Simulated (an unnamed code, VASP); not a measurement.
# One calculation of Hg, two programs

INCAR

```
PREC = Accurate ; ENCUT = 600
EDIFF = 1E-6 ; ISMEAR = -1
SIGMA = 0.05 ; LREAL = F
LASPH = T ; NELM = 60
ALGO = Normal ; ISIF = 3
LWAVE = F ; LCHARG = F
GGA = PE ; IBRION = 2
NSW = 100 ; EDIFFG = -0.005
```

KPOINTS

```
Automatic mesh
0
Gamma
  8 8 9
```

File POSCAR:

```
Hg
1.0
    4.6579744788      0.0000000000      0.0000000000
   -2.3289872394      4.0339242288      0.0000000000
    0.0000000000      0.0000000000      3.9705641482
Hg
3
Direct
    0.3333333333      0.6666666667      0.5000000000
    0.0000000000      0.0000000000      0.0000000000
    0.6666666667      0.3333333333      0.5000000000
```

Input for the unnamed code:

```yaml
crystal:
  lattice:
    - [4.6579744788, 0.0, 0.0]
    - [-2.3289872394, 4.0339242288, 0.0]
    - [0.0, 0.0, 3.9705641482]
  atoms:
    - { symbol: Hg, position: [0.3333333333, 0.6666666667, 0.5] }
    - { symbol: Hg, position: [0.0, 0.0, 0.0] }
    - { symbol: Hg, position: [0.6666666667, 0.3333333333, 0.5] }
kpoints:
  mp_grid: { grid: [8, 8, 9] }
scf:
  occupations: { method: fermi_dirac, width: 0.05 }
hamiltonian:
  xc: pbe
  pseudopotentials: { kind: all_electron, lapw: { basis_error: 0.001 } }
output:
  forces: true
  stress: true
relax:
  f_tol: 0.005
  max_steps: 80
  cell: {}
```

Alike in both runs: task relaxation of cell and atoms; functional PBE; k mesh 8 × 8 × 9; occupations fermi-dirac, width 0.05 eV; no spin polarisation.

```csv
,VASP,unnamed code
version,VASP 6.6.1,unnamed code
potentials or method,"VASP PAW PBE potentials, release 64 (Hg), cutoff 600 eV","all-electron LAPW, scalar-relativistic"
```

VASP gave:

```
relaxed volume (Å³/atom)                                                      : 29.81
relaxed length of the cell vector where the two differ most in proportion (Å) : 5.596
```

**Question.** What did the unnamed code give for the same quantities?

**Answer.** Relaxed volume (Å³/atom): 29.40; relaxed length of the cell vector where the two differ most in proportion (Å): 5.568.

The unnamed code ran all-electron here, and VASP with PAW potentials.

Spin-orbit coupling is off throughout. Noted on VASP's run: the volume moved by over 15 %.

Cost of the runs:

|  | unnamed code | VASP |
| --- | --- | --- |
| wall time | 9.1 min | not given |
| run on | 1 thread | 1 core |
| processor | Arm Neoverse V1 | Intel Xeon Platinum 8259CL (Skylake/Cascade Lake) |
| launch command | `dft run input.yaml --threads 1 --pin off --max-ram 3072MiB --backend cpu --events-out ev --progress --plain --runs-dir out` | `mpirun -np 1 vasp_std > vasp.out` |

Each run was timed once on a host shared with other jobs, which can slow it. The unnamed code's time covers its whole relaxation, of 10 steps. The unnamed code was a development build.
